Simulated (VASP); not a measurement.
Write the native input for VASP 6.6.1 that does the following.

* Task: single point
* Functional: PBE
* Potentials or basis: VASP PAW PBE potentials, release 64 (Ti_sv, B, N)
* Cutoff: 600 eV
* k mesh: 4 × 4 × 4
* Occupations: gaussian, width 0.15 eV
* Spin: collinear spin
* Starting moments: [1.0, 1.0, 0.0, 0.0] μB
* Dipole correction: no
* Further INCAR settings: ALGO = Normal; EDIFF = 1e-06; NBANDS = 28

The structure of Ti2BN lies in POSCAR:

```
Ti2BN
1.0
   -2.0500338545      2.0500338545      2.4338379535
    2.0500338545     -2.0500338545      2.4338379535
    2.0500338545      2.0500338545     -2.4338379535
Ti B N
2 1 1
Direct
    0.7500000000      0.2500000000      0.5000000000
    0.2500000000      0.7500000000      0.5000000000
    0.0000000000      0.0000000000      0.0000000000
    0.5000000000      0.5000000000      0.0000000000
```

The cell was generated, and may not be a known phase.

One way to write it, as run:

INCAR

```
ALGO = Normal
EDIFF = 1E-6
ENCUT = 600
GGA = PE
GGA_COMPAT = F
ISIF = 2
ISMEAR = 0
ISPIN = 2
LASPH = T
LCHARG = F
LMAXMIX = 4
LORBIT = 11
LREAL = F
LWAVE = F
MAGMOM = 1 1 0 0
NBANDS = 28
NELM = 200
PREC = Accurate
SIGMA = 0.15
```

KPOINTS

```
k-points
0
Gamma
  4 4 4
```

Potentials or basis: VASP PAW PBE potentials, release 64 (Ti_sv, B, N).

Run with:

```sh
$ cat potpaw_PBE.64/Ti_sv/POTCAR potpaw_PBE.64/B/POTCAR potpaw_PBE.64/N/POTCAR > POTCAR
$ mpirun -np 1 vasp_std > vasp.out
```

Results of the run:

```json
{
 "Pressure": "0.0 GPa",
 "Band gap on the k mesh": "zero (filled and empty bands overlap)",
 "Net moment": "0.00 μB per cell",
 "Valence electrons inside the program's atomic spheres": "Ti 10.41; B 1.83; N 3.55"
}
```

Caveat: the k points lie up to 0.50 Å⁻¹ apart, too coarse for converged energies and pressures of a metal.

Run time: 53 s on 1 thread of Intel Xeon 8481C, with other jobs on the host, peak memory 0.2 GiB.
